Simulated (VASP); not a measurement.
Here is a VASP 6.6.1 calculation.

The input POSCAR:

```
CmBi
1.0
    0.0000000000      3.1640000000      3.1640000000
    3.1640000000      0.0000000000      3.1640000000
    3.1640000000      3.1640000000      0.0000000000
Cm Bi
1 1
Direct
    0.5000000000      0.5000000000      0.5000000000
    0.0000000000      0.0000000000      0.0000000000
```

File INCAR.step1:

```
PREC = Accurate ; ENCUT = 520
EDIFF = 1E-6 ; ISMEAR = -1
SIGMA = 0.05 ; LREAL = False
LASPH = True ; NELM = 150
ALGO = Normal ; ISIF = 2
LWAVE = False ; LCHARG = True
ISPIN = 2 ; MAGMOM = 7 0
LMAXMIX = 6 ; GGA = PE
NBANDS = 28
```

KPOINTS.step1

```
Automatic mesh
0
Gamma
  11 11 11
```

The input INCAR.step2:

```
PREC = Accurate ; ENCUT = 520
EDIFF = 1E-6 ; ISMEAR = -5
SIGMA = 0.05 ; LREAL = False
LASPH = True ; NELM = 150
ALGO = Normal ; ISIF = 2
LWAVE = False ; LCHARG = False
ISPIN = 2 ; MAGMOM = 7 0
LORBIT = 10 ; LMAXMIX = 6
GGA = PE ; NBANDS = 28
NEDOS = 1001 ; ICHARG = 11
```

The input KPOINTS.step2:

```
Automatic mesh
0
Gamma
  17 17 17
```

Potentials or basis: VASP PAW PBE potentials, release 64 (Cm, Bi_d).

Launch:

```bash
$ cat potpaw_PBE.64/Cm/POTCAR potpaw_PBE.64/Bi_d/POTCAR > POTCAR
$ cp INCAR.step1 INCAR
$ cp KPOINTS.step1 KPOINTS
$ mpirun -np 1 vasp_std > vasp.out
$ cp INCAR.step2 INCAR
$ cp KPOINTS.step2 KPOINTS
$ mpirun -np 1 vasp_std > vasp.out
```

Problem. Predict the site moments.

Solution. Cm +6.75; Bi -0.09 μB.

Problem. Estimate the net moment.

Solution. 6.99 μB per cell.

Caveat: the magnetic or orbital state may not be the lowest.

Time and hardware: the VASP run behind this (2 atoms in its input) took 8.3 min of wall time on one MPI rank of Intel Xeon 6975P-C (Granite Rapids). The host was shared with other jobs, which can slow a run.
